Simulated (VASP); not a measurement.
Write the native input for VASP 6.6.1 that does the following.

```
Task                   : single point
Functional             : PBE
Potentials or basis    : VASP PAW PBE potentials, release 64 (Be, Se, S)
Cutoff                 : 600 eV
k mesh                 : 3 × 3 × 2
Occupations            : gaussian, width 0.15 eV
Spin                   : no spin polarisation
Dipole correction      : no
Further INCAR settings : ALGO = Normal; EDIFF = 1e-06; NBANDS = 21
```

The structure of Be3Se2S lies in POSCAR:

```
Be3Se2S
1.0
    3.7533037879      0.0000000000      0.0000000000
    0.0000000000      3.7533037879      0.0000000000
    0.0000000000      0.0000000000      6.1319062884
Be Se S
3 2 1
Direct
    0.0000000000      0.0000000000      0.0000000000
    0.5000000000      0.0000000000      0.7481658602
    0.0000000000      0.5000000000      0.2518341398
    0.5000000000      0.0000000000      0.3798893774
    0.0000000000      0.5000000000      0.6201106226
    0.5000000000      0.5000000000      0.0000000000
```

The cell was generated, and may not be a known phase.

The input as run:

INCAR

```
SYSTEM = Be3Se2S
ALGO     = Normal         ! electronic algorithm
EDIFF    = 1E-6           ! SCF threshold, eV
ENCUT    = 600            ! plane-wave cutoff, eV
GGA      = PE             ! functional
GGA_COMPAT= .False.      
ISIF     = 2              ! what is computed and relaxed
ISMEAR   = 0              ! smearing method
LASPH    = .True.         ! aspherical terms in the spheres
LCHARG   = .False.        ! write CHGCAR
LREAL    = .False.        ! projectors in reciprocal space
LWAVE    = .False.        ! write WAVECAR
NBANDS   = 21             ! bands
NELM     = 120            ! most SCF steps
PREC     = Accurate       ! precision mode
SIGMA    = 0.15           ! smearing width, eV
```

KPOINTS

```
k-points
0
Gamma
  3 3 2
  0 0 0
```

Potentials or basis: VASP PAW PBE potentials, release 64 (Be, Se, S).

Launch:

```console
$ cat potpaw_PBE.64/Be/POTCAR potpaw_PBE.64/Se/POTCAR potpaw_PBE.64/S/POTCAR > POTCAR
$ mpirun -np 1 vasp_std > vasp.out
```

It gave:

```yaml
Pressure: 0.0 GPa
Largest_force: 0.044 eV/Å
Band_gap_on_the_k_mesh: zero (bands 12 and 13 overlap by 1.26 eV)
```

Caveat: the k points lie up to 0.56 Å⁻¹ apart, too coarse for converged energies and pressures of a metal.

It took 11 s on 1 thread of Intel Xeon 8481C, with other jobs on the host, peak memory 0.2 GiB.
